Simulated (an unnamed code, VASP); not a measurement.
**Al36H in VASP and in the unnamed code**

File INCAR:

```
SYSTEM = Al36H
PREC = Accurate
ENCUT = 520
EDIFF = 1E-7
ISMEAR = 0
SIGMA = 0.1
LREAL = Auto
LASPH = .TRUE.
NELM = 100
ALGO = Fast
ISIF = 2
LWAVE = .FALSE.
LCHARG = .FALSE.
LDIPOL = .TRUE.
IDIPOL = 3
DIPOL = 0.5 0.5 0.379
GGA = PE
IVDW = 12
NBANDS = 78
```

File KPOINTS:

```
regular mesh
0
G
  6 6 1
  0 0 0
```

Contents of POSCAR:

```
Al36H
1.0
    5.6288445221      0.0000000000      0.0000000000
   -2.8144222610      4.8747223501      0.0000000000
    0.0000000000      0.0000000000     35.8073562139
Al H
36 1
Direct
    0.1666666667      0.3333333333      0.1117088895
    0.1666666667      0.8333333333      0.1117088895
    0.6666666667      0.3333333333      0.1117088895
    0.6666666667      0.8333333333      0.1117088895
    0.0000000000      0.0000000000      0.1762280837
    0.0000000000      0.5000000000      0.1762280837
    0.5000000000      0.0000000000      0.1762280837
    0.5000000000      0.5000000000      0.1762280837
    0.3333333333      0.1666666667      0.2407472780
    0.3333333333      0.6666666667      0.2407472780
    0.8333333333      0.1666666667      0.2407472780
    0.8333333333      0.6666666667      0.2407472780
    0.0000000000      0.0000000000      0.3052664723
    0.0000000000      0.5000000000      0.3052664723
    0.5000000000      0.0000000000      0.3052664723
    0.5000000000      0.5000000000      0.3052664723
    0.1666666667      0.3333333333      0.3692823671
    0.1666666667      0.8333333333      0.3692823671
    0.6666666667      0.3333333333      0.3692823671
    0.6666666667      0.8333333333      0.3692823671
    0.0000000000      0.0000000000      0.4332765596
    0.0000000000      0.5000000000      0.4332765596
    0.5000000000      0.0000000000      0.4332765596
    0.5000000000      0.5000000000      0.4332765596
    0.3333333333      0.1666666667      0.4981718464
    0.3333333333      0.6666666667      0.4981718464
    0.8333333333      0.1666666667      0.4981718464
    0.8333333333      0.6666666667      0.4981718464
    0.0000000000      0.0000000000      0.5626837009
    0.0000000000      0.5000000000      0.5626837009
    0.5000000000      0.0000000000      0.5626837009
    0.5000000000      0.5000000000      0.5626837009
    0.1666666667      0.3333333333      0.6285679423
    0.1666666667      0.8333333333      0.6285679423
    0.6666666667      0.3333333333      0.6285679423
    0.6666666667      0.8333333333      0.6285679423
    0.4166666667      0.5000000000      0.7207277762
```

Input for the unnamed code:

```yaml
crystal:
  lattice:
    - [5.6288445221, 0.0, 0.0]
    - [-2.814422261, 4.8747223501, 0.0]
    - [0.0, 0.0, 35.8073562139]
  atoms:
    - { symbol: Al, position: [0.1666666667, 0.3333333333, 0.1117088895] }
    - { symbol: Al, position: [0.1666666667, 0.8333333333, 0.1117088895] }
    - { symbol: Al, position: [0.6666666667, 0.3333333333, 0.1117088895] }
    - { symbol: Al, position: [0.6666666667, 0.8333333333, 0.1117088895] }
    - { symbol: Al, position: [0.0, 0.0, 0.1762280837] }
    - { symbol: Al, position: [0.0, 0.5, 0.1762280837] }
    - { symbol: Al, position: [0.5, 0.0, 0.1762280837] }
    - { symbol: Al, position: [0.5, 0.5, 0.1762280837] }
    - { symbol: Al, position: [0.3333333333, 0.1666666667, 0.240747278] }
    - { symbol: Al, position: [0.3333333333, 0.6666666667, 0.240747278] }
    - { symbol: Al, position: [0.8333333333, 0.1666666667, 0.240747278] }
    - { symbol: Al, position: [0.8333333333, 0.6666666667, 0.240747278] }
    - { symbol: Al, position: [0.0, 0.0, 0.3052664723] }
    - { symbol: Al, position: [0.0, 0.5, 0.3052664723] }
    - { symbol: Al, position: [0.5, 0.0, 0.3052664723] }
    - { symbol: Al, position: [0.5, 0.5, 0.3052664723] }
    - { symbol: Al, position: [0.1666666667, 0.3333333333, 0.3692823671] }
    - { symbol: Al, position: [0.1666666667, 0.8333333333, 0.3692823671] }
    - { symbol: Al, position: [0.6666666667, 0.3333333333, 0.3692823671] }
    - { symbol: Al, position: [0.6666666667, 0.8333333333, 0.3692823671] }
    - { symbol: Al, position: [0.0, 0.0, 0.4332765596] }
    - { symbol: Al, position: [0.0, 0.5, 0.4332765596] }
    - { symbol: Al, position: [0.5, 0.0, 0.4332765596] }
    - { symbol: Al, position: [0.5, 0.5, 0.4332765596] }
    - { symbol: Al, position: [0.3333333333, 0.1666666667, 0.4981718464] }
    - { symbol: Al, position: [0.3333333333, 0.6666666667, 0.4981718464] }
    - { symbol: Al, position: [0.8333333333, 0.1666666667, 0.4981718464] }
    - { symbol: Al, position: [0.8333333333, 0.6666666667, 0.4981718464] }
    - { symbol: Al, position: [0.0, 0.0, 0.5626837009] }
    - { symbol: Al, position: [0.0, 0.5, 0.5626837009] }
    - { symbol: Al, position: [0.5, 0.0, 0.5626837009] }
    - { symbol: Al, position: [0.5, 0.5, 0.5626837009] }
    - { symbol: Al, position: [0.1666666667, 0.3333333333, 0.6285679423] }
    - { symbol: Al, position: [0.1666666667, 0.8333333333, 0.6285679423] }
    - { symbol: Al, position: [0.6666666667, 0.3333333333, 0.6285679423] }
    - { symbol: Al, position: [0.6666666667, 0.8333333333, 0.6285679423] }
    - { symbol: H, position: [0.4166666667, 0.5, 0.7207277762] }
basis:
  ecutwfc: 420
kpoints:
  mp_grid: { grid: [6, 6, 1] }
hamiltonian:
  xc: pbe
  pseudopotentials: { kind: paw, paw: { folder: soft_1 } }
  dispersion: d3bj
scf:
  occupations: { method: gaussian, width: 0.1 }
output:
  forces: true
  eigenvalues: true
efield:
  axis: 3
  dipole_correction: true
  ramp_width: 0.04
```

Alike in both runs: task single point; functional PBE; dispersion D3(BJ); k mesh 6 × 6 × 1; occupations gaussian, width 0.1 eV; no spin polarisation.

```csv
,VASP,unnamed code
version,VASP 6.6.1,unnamed code
potentials or method,"VASP PAW PBE potentials, release 64 (Al, H)","scalar-relativistic, plane waves, PAW"
plane-wave cutoff (eV),520,420
valence electrons in the cell,109,109
```

```tsv
	VASP	unnamed code	unnamed code less VASP
gap on the k mesh at the Fermi level (eV)	none	none	-
rms of the force components (eV/Å)	0.086	0.087	+0.0003
```

Atom by atom the forces differ by 0.001 eV/Å (rms over components). A gap of «none» marks a metal or a gap that the smearing closes.

Cost of the runs:

- unnamed code: 89 s of wall time on 2 threads of an Intel Xeon Platinum 8488C (Sapphire Rapids), started by `dft run input.yaml --threads 2 --pin off --max-ram 6144MiB --backend cpu --events-out ev --progress --plain --runs-dir out`.

Each time is that of a single run on a host shared with other jobs, which can slow it. A time includes anything else that the run computed. The unnamed code was a development build.
